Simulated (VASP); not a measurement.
A run of VASP 6.6.1:

File INCAR:

```
SYSTEM = FeO
PREC = Accurate
ENCUT = 520
EDIFF = 1E-6
ISMEAR = -1
SIGMA = 0.05
LREAL = .False.
LASPH = .True.
NELM = 80
ALGO = Normal
ISIF = 2
LWAVE = .False.
LCHARG = .False.
GGA = PS
NBANDS = 22
```

The input KPOINTS:

```
Automatic mesh
0
Gamma
  9 9 5
  0 0 0
```

File POSCAR:

```
FeO
1.0
    3.0458920022      0.0000000000      0.0000000000
    0.0000000000      3.0458920022      0.0000000000
    0.0000000000      0.0000000000      5.4642115070
Fe O
2 2
Direct
    0.5000000000      0.0000000000      0.5000000000
    0.0000000000      0.5000000000      0.0000000000
    0.5000000000      0.5000000000      0.2500000000
    0.5000000000      0.5000000000      0.7500000000
```

Potentials or basis: VASP PAW PBE potentials, release 64 (Fe, O).

The run is started by

```sh
$ cat potpaw_PBE.64/Fe/POTCAR potpaw_PBE.64/O/POTCAR > POTCAR
$ mpirun -np 1 vasp_std > vasp.out
```

Hardware: 1 thread of Oxide Virtual Turin-like Processor (shared host).

Estimate the wall time of this run.

It took 48 s on 1 thread of Oxide Virtual Turin-like Processor, on a shared host, peak memory 0.15 GiB. Counts: scf iterations 17, k points 45.
